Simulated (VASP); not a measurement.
Crystal: GaAs.

```xyz
2
Lattice="0.0000 2.8751 2.8751 2.8751 0.0000 2.8751 2.8751 2.8751 0.0000" Properties=species:S:1:pos:R:3 pbc="T T T"
Ga    0.0000    0.0000    0.0000
As    1.4375    1.4375    1.4375
```

Base run:

```yaml
Program: VASP 6.6.1
Functional: r2SCAN
Potentials_or_basis: VASP PAW PBE potentials, release 64 (Ga_d, As)
Cutoff: 550 eV
k_mesh: 7 × 7 × 7
Occupations: fermi-dirac, width 0.1 eV
Spin: no spin polarisation
```

Its results: band gap on the k mesh 0.59 eV; pressure -2.8 GPa.

Question: The run is repeated on the same cell with these changes: functional from r2SCAN to LDA; potentials or basis from VASP PAW PBE potentials, release 64 (Ga_d, As) to VASP PAW LDA potentials, release 64 (Ga_d, As); cutoff from 550 eV to 500 eV. What comes out?

Answer: Band gap on the k mesh zero (filled and empty bands touch); pressure -4.5 GPa.

Caveats: semilocal functionals underestimate gaps, and a narrow one can read as zero; the PAW data sets were made with another functional, which shifts forces and pressure a little (at least some runs); the cell stands under tension (at least some runs).

Wall time of the runs with 2 atoms in the input: LDA single point, 7.9 s; r2SCAN single point, 98 s. They ran on one MPI rank of Intel Xeon 8481C. Launch command: `mpirun -np 1 vasp_std > vasp.out`. Each time covers all that its run computed. The hosts were shared with other jobs.
